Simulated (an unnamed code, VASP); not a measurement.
# One calculation of Ca8CO, two programs

File INCAR:

```
PREC = Accurate ; ENCUT = 520
EDIFF = 1E-6 ; ISMEAR = 0
SIGMA = 0.1 ; LREAL = False
LASPH = True ; NELM = 100
ALGO = Normal ; ISIF = 2
LWAVE = False ; LCHARG = False
LDIPOL = True ; IDIPOL = 3
DIPOL = 0.5 0.5 0.281 ; GGA = PE
NBANDS = 56
```

KPOINTS

```
regular mesh
0
Gamma
  4 4 1
```

Contents of POSCAR:

```
Ca8CO
1.0
    7.8132359319      0.0000000000      0.0000000000
    0.0000000000      7.8132359319      0.0000000000
    0.0000000000      0.0000000000     20.6093934330
Ca C O
8 1 1
Direct
    0.2500000000      0.2500000000      0.1940862555
    0.2500000000      0.7500000000      0.1940862555
    0.7500000000      0.2500000000      0.1940862555
    0.7500000000      0.7500000000      0.1940862555
    0.0000000000      0.0000000000      0.3206981057
    0.0000000000      0.5000000000      0.3206981057
    0.5000000000      0.0000000000      0.3206981057
    0.5000000000      0.5000000000      0.3206981057
    0.1293713631      0.7500000000      0.3750422572
    0.3706286369      0.7500000000      0.3750422572
```

Input for the unnamed code:

```yaml
crystal:
  lattice:
    - [7.8132359319, 0.0, 0.0]
    - [0.0, 7.8132359319, 0.0]
    - [0.0, 0.0, 20.609393433]
  atoms:
    - { symbol: Ca, position: [0.25, 0.25, 0.1940862555] }
    - { symbol: Ca, position: [0.25, 0.75, 0.1940862555] }
    - { symbol: Ca, position: [0.75, 0.25, 0.1940862555] }
    - { symbol: Ca, position: [0.75, 0.75, 0.1940862555] }
    - { symbol: Ca, position: [0.0, 0.0, 0.3206981057] }
    - { symbol: Ca, position: [0.0, 0.5, 0.3206981057] }
    - { symbol: Ca, position: [0.5, 0.0, 0.3206981057] }
    - { symbol: Ca, position: [0.5, 0.5, 0.3206981057] }
    - { symbol: C, position: [0.1293713631, 0.75, 0.3750422572] }
    - { symbol: O, position: [0.3706286369, 0.75, 0.3750422572] }
basis:
  ecutwfc: 420
kpoints:
  mp_grid: { grid: [4, 4, 1] }
hamiltonian:
  xc: pbe
scf:
  occupations: { method: gaussian, width: 0.1 }
output:
  forces: true
  eigenvalues: true
efield:
  axis: 3
  dipole_correction: true
  ramp_width: 0.04
```

Alike in both runs: task single point; functional PBE; k mesh 4 × 4 × 1; occupations gaussian, width 0.1 eV; no spin polarisation.

|  | VASP | unnamed code |
| --- | --- | --- |
| version | VASP 6.6.1 | unnamed code |
| potentials or method | VASP PAW PBE potentials, release 64 (Ca_sv, C, O) | scalar-relativistic, plane waves, PAW |
| plane-wave cutoff (eV) | 520 | 420 |
| valence electrons in the cell | 90 | 90 |

```csv
,VASP,unnamed code,unnamed code less VASP
gap on the k mesh at the Fermi level (eV),none,none,-
rms of the force components (eV/Å),0.857,0.860,+0.0034
```

Atom by atom the forces differ by 0.008 eV/Å (rms over components). A gap of «none» marks a metal or a gap that the smearing closes.

Cost of the runs:

- unnamed code: 25 s of wall time on 4 threads of an Intel Xeon Platinum 8375C (Ice Lake), started by `dft run input.yaml --threads 4 --pin off --max-ram 12288MiB --backend cpu --events-out ev --progress --plain --runs-dir out`.

Each run was timed once on a host shared with other jobs, which can slow it. A time includes anything else that the run computed. The unnamed code was a development build.
